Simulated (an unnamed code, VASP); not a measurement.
**AlN in VASP and in the unnamed code**

The input INCAR:

```
SYSTEM = AlN
PREC = Accurate
ENCUT = 600
EDIFF = 1E-7
ISMEAR = 0
SIGMA = 0.1
LREAL = .FALSE.
LASPH = .TRUE.
NELM = 60
ALGO = Normal
ISIF = 3
LWAVE = .FALSE.
LCHARG = .FALSE.
GGA = PE
IBRION = 2
NSW = 90
EDIFFG = -0.04
```

KPOINTS

```
Automatic mesh
0
G
  6 6 6
  0 0 0
```

Contents of POSCAR:

```
AlN
1.0
    0.0000000000      3.1177698700      3.1177698700
    3.1177698700      0.0000000000      3.1177698700
    3.1177698700      3.1177698700      0.0000000000
Al N
2 2
Direct
    0.7500000000      0.7500000000      0.7500000000
    0.5000000000      0.5000000000      0.5000000000
    0.0000000000      0.0000000000      0.0000000000
    0.2500000000      0.2500000000      0.2500000000
```

Input for the unnamed code:

```yaml
crystal:
  lattice:
    - [0.0, 3.11776987, 3.11776987]
    - [3.11776987, 0.0, 3.11776987]
    - [3.11776987, 3.11776987, 0.0]
  atoms:
    - { symbol: Al, position: [0.75, 0.75, 0.75] }
    - { symbol: Al, position: [0.5, 0.5, 0.5] }
    - { symbol: "N", position: [0.0, 0.0, 0.0] }
    - { symbol: "N", position: [0.25, 0.25, 0.25] }
basis:
  ecutwfc: 420
kpoints:
  mp_grid: { grid: [6, 6, 6] }
hamiltonian:
  xc: pbe
scf:
  occupations: { method: gaussian, width: 0.1 }
  lower_state_search: "off"
output:
  forces: true
  stress: true
  eigenvalues: true
relax:
  adjacent_minimum: "off"
  f_tol: 0.04
  max_steps: 70
  cell: { stress_tol: 0.4 }
```

Alike in both runs: task relaxation of cell and atoms; functional PBE; k mesh 6 × 6 × 6; occupations gaussian, width 0.1 eV; no spin polarisation.

|  | VASP | unnamed code |
| --- | --- | --- |
| version | VASP 6.6.1 | unnamed code |
| potentials or method | VASP PAW PBE potentials, release 64 (Al, N), cutoff 600 eV | scalar-relativistic, plane waves, PAW |
| valence electrons in the cell | 16 | 16 |

|  | VASP | unnamed code | unnamed code less VASP |
| --- | --- | --- | --- |
| gap on the k mesh at the Fermi level, each at its own relaxed structure (eV) | none | none | - |
| relaxed volume (Å³/atom) | 11.27 | 11.26 | -0.013 |
| relaxed cell length with the largest relative difference (Å) | 3.995 | 3.994 | -0.0015 |

A gap of «none» marks a metal or a gap that the smearing closes.

Noted on VASP's run: the volume moved by over 15 %.

Time and hardware:

|  | VASP | unnamed code |
| --- | --- | --- |
| wall time | not given | 12 s |
| run on | 1 core | 1 thread |
| processor | Intel Xeon 6975P-C | Intel Xeon at 2.7 GHz |
| launch command | `mpirun -np 1 vasp_std > vasp.out` | `dft run input.yaml --threads 1 --pin off --max-ram 2560MiB --backend cpu --events-out ev --progress --plain --runs-dir out` |

Each run was timed once on a shared host, so it is rough. The unnamed code's time covers its whole relaxation, of 7 steps. The unnamed code was a development build.
